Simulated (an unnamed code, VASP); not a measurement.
B6Br: VASP beside the unnamed code

The input INCAR:

```
ALGO = Normal
EDIFF = 1E-6
EDIFFG = -0.01
ENCUT = 600
GGA = PE
IBRION = 2
ISIF = 3
ISMEAR = 0
LASPH = T
LCHARG = F
LREAL = F
LWAVE = F
NELM = 100
NSW = 100
PREC = Accurate
SIGMA = 0.1
```

KPOINTS

```
k-points
0
Gamma
  10 10 10
```

Contents of POSCAR:

```
B6Br
1.0
    4.2428490319      0.0000000000      0.0000000000
    0.0000000000      4.2428490319      0.0000000000
    0.0000000000      0.0000000000      4.2428490319
B Br
6 1
Direct
    0.1974934927      0.5000000000      0.5000000000
    0.5000000000      0.1974934927      0.5000000000
    0.8025065073      0.5000000000      0.5000000000
    0.5000000000      0.8025065073      0.5000000000
    0.5000000000      0.5000000000      0.1974934927
    0.5000000000      0.5000000000      0.8025065073
    0.0000000000      0.0000000000      0.0000000000
```

Input for the unnamed code:

```yaml
crystal:
  lattice:
    - [4.2428490319, 0.0, 0.0]
    - [0.0, 4.2428490319, 0.0]
    - [0.0, 0.0, 4.2428490319]
  atoms:
    - { symbol: B, position: [0.1974934927, 0.5, 0.5] }
    - { symbol: B, position: [0.5, 0.1974934927, 0.5] }
    - { symbol: B, position: [0.8025065073, 0.5, 0.5] }
    - { symbol: B, position: [0.5, 0.8025065073, 0.5] }
    - { symbol: B, position: [0.5, 0.5, 0.1974934927] }
    - { symbol: B, position: [0.5, 0.5, 0.8025065073] }
    - { symbol: Br, position: [0.0, 0.0, 0.0] }
basis:
  ecutwfc: 420
kpoints:
  mp_grid: { grid: [10, 10, 10] }
hamiltonian:
  xc: pbe
scf:
  occupations: { method: gaussian, width: 0.1 }
output:
  forces: true
  stress: true
  eigenvalues: true
relax:
  adjacent_minimum: "off"
  f_tol: 0.01
  max_steps: 80
  cell: { stress_tol: 0.05 }
```

Change from the starting cell: species swapped into the SiB6 type (Pm-3m, No. 221).

Alike in both runs: task relaxation of cell and atoms; functional PBE; k mesh 10 × 10 × 10; occupations gaussian, width 0.1 eV; no spin polarisation.

|  | VASP | unnamed code |
| --- | --- | --- |
| version | VASP 6.6.1 | unnamed code |
| potentials or method | VASP PAW PBE potentials, release 64 (B, Br) | scalar-relativistic, plane waves, PAW |
| plane-wave cutoff (eV) | 600 | 420 |
| valence electrons in the cell | 25 | 25 |

The unnamed code gave:

```
gap on the k mesh at the Fermi level, each at its own relaxed structure (eV)  : none
relaxed volume (Å³/atom)                                                      : 10.92
relaxed length of the cell vector where the two differ most in proportion (Å) : 4.245
```

Task: What did VASP give for the same quantities?

Result: gap on the k mesh at the Fermi level, each at its own relaxed structure (eV): none; relaxed volume (Å³/atom): 10.92; relaxed length of the cell vector where the two differ most in proportion (Å): 4.244.

A gap of «none» marks a metal or a gap that the smearing closes.

Time and hardware:

|  | VASP | unnamed code |
| --- | --- | --- |
| wall time | not given | 5.7 s |
| run on | 1 core | 1 thread |
| processor | Intel Xeon Platinum 8488C (Sapphire Rapids) | AMD EPYC 9R45 (Zen 5) |
| launch command | `mpirun -np 1 vasp_std > vasp.out` | `dft run input.yaml --threads 1 --pin off --max-ram 2048MiB --backend cpu --events-out ev --progress --plain --runs-dir out` |

Each time is that of a single run on a shared host, so it is rough. The unnamed code's time covers its whole relaxation, of 4 steps. The unnamed code was a development build.
